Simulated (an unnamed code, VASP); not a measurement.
## Two plane-wave programs on Y4S3N2

```
CELL_PARAMETERS angstrom
6.46999 -1.91739 0.00083
6.46999 1.91739 0.00083
-6.12142 0.00000 7.74117
ATOMIC_POSITIONS crystal
Y 0.76033 0.76033 0.64864
Y 0.23967 0.23967 0.35136
Y 0.43687 0.43687 0.14606
Y 0.56313 0.56313 0.85394
S 0.00000 0.00000 0.00000
S 0.17379 0.17379 0.78397
S 0.82621 0.82621 0.21603
N 0.64345 0.64345 0.36150
N 0.35655 0.35655 0.63850
```

Alike in both runs: functional PBE; k mesh 8 × 8 × 4; occupations gaussian, width 0.02 eV; no spin polarisation.

The unnamed code relaxed the structure, and its values are those at the end. VASP's run is a single point on that final structure, the one shown.

```csv
,VASP,unnamed code
version,VASP 6.6.1,unnamed code
potentials or method,"VASP PAW PBE potentials, release 64 (Y_sv, S, N)","scalar-relativistic, plane waves, PAW"
plane-wave cutoff (eV),520,420
valence electrons in the cell,72,72
```

```tsv
	VASP	unnamed code	unnamed code less VASP
gap on the k mesh at the Fermi level (eV)	1.44	1.44	0.000
least direct gap on the mesh (eV)	1.48	1.48	-0.001
pressure (GPa)	-0.1	0.0	+0.08
rms of the force components (eV/Å)	0.004	0.001	-0.0029
```

Run times:

- unnamed code: 59 s of wall time on 4 threads of an Arm Neoverse V2, started by `dft run input.yaml --threads 4 --pin off --max-ram 9216MiB --backend cpu --events-out ev --progress --plain --runs-dir out`.

Each time is that of a single run on a host shared with other jobs, which can slow it. The unnamed code's time covers its whole relaxation, of 6 steps. The unnamed code was a development build. These times show the scale of the cost.
